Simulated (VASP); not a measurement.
Sn2Sb3Te, 6 atoms in the cell. The typed cell holds 6 atoms: a = 4.460 Å, b = 4.420 Å, c = 10.780 Å, α = 89.59°, β = 89.43°, γ = 116.39°. 

- Program: VASP 6.6.1
- Task: single point
- Functional: PBE
- Potentials or basis: VASP PAW PBE potentials, release 64 (Sn_d, Sb, Te)
- Cutoff: 520 eV
- k mesh: 6 × 6 × 2
- Occupations: gaussian, width 0.2 eV
- Spin: no spin polarisation
- Dipole correction: no
- Further INCAR settings: ALGO = Normal; EDIFF = 1e-06; NBANDS = 34

Potentials or basis: VASP PAW PBE potentials, release 64 (Sn_d, Sb, Te).

Run with:

```console
$ cat potpaw_PBE.64/Sn_d/POTCAR potpaw_PBE.64/Sb/POTCAR potpaw_PBE.64/Te/POTCAR > POTCAR
$ mpirun -np 1 vasp_std > vasp.out
```

Hardware: 1 thread of Intel(R) Xeon(R) Platinum 8259CL CPU @ 2.50GHz (Skylake/Cascade Lake), with other jobs on the host.

**Question.** How long does it take, and how much memory?

**Answer.** Run time: 7.5 min on 1 thread of Intel(R) Xeon(R) Platinum 8259CL CPU @ 2.50GHz (Skylake/Cascade Lake), with other jobs on the host, peak memory 0.45 GiB. Counts: scf iterations 13, k points 40.
